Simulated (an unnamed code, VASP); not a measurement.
Two plane-wave programs on HfB2

```xyz
3
Lattice="3.1359 0.0000 0.0000 -1.5680 2.7158 0.0000 0.0000 0.0000 3.4808" Properties=species:S:1:pos:R:3 pbc="T T T"
Hf    0.0000    0.0000    0.0000
B     0.0000    1.8105    1.7404
B     1.5680    0.9053    1.7404
```

Alike in both runs: task relaxation of cell and atoms; functional r2SCAN; k mesh 15 × 15 × 12; occupations fermi-dirac, width 0.15 eV; no spin polarisation.

|  | VASP | unnamed code |
| --- | --- | --- |
| version | VASP 6.6.1 | unnamed code |
| potentials or method | VASP PAW PBE potentials, release 64 (Hf_pv, B) | scalar-relativistic, plane waves, PAW |
| plane-wave cutoff (eV) | 550 | 500 |
| valence electrons in the cell | 16 | 32 |

|  | VASP | unnamed code | unnamed code less VASP |
| --- | --- | --- | --- |
| gap on the k mesh at the Fermi level, each at its own relaxed structure (eV) | none | none | - |
| relaxed volume (Å³/atom) | 9.86 | 9.88 | +0.023 |
| relaxed length of the cell vector where the two differ most in proportion (Å) | 3.134 | 3.137 | +0.0026 |

VASP's potentials were made for PBE, not for r2SCAN. A gap of «none» marks a metal or a gap that the smearing closes. VASP's potentials hold 16 valence electrons a cell and the unnamed code's 32, so a difference there can come from the potentials and not from the codes.

Spin-orbit coupling is off throughout.

Run times:

- unnamed code: 70 s of wall time on 1 thread of an Intel Xeon Platinum 8259CL (Skylake/Cascade Lake), started by `dft run input.yaml --threads 1 --pin off --max-ram 2560MiB --backend cpu --events-out ev --progress --plain --runs-dir out`.

Each run was timed once on a host shared with other jobs, which can slow it. The unnamed code's time covers its whole relaxation, of 5 steps. The unnamed code was a development build.
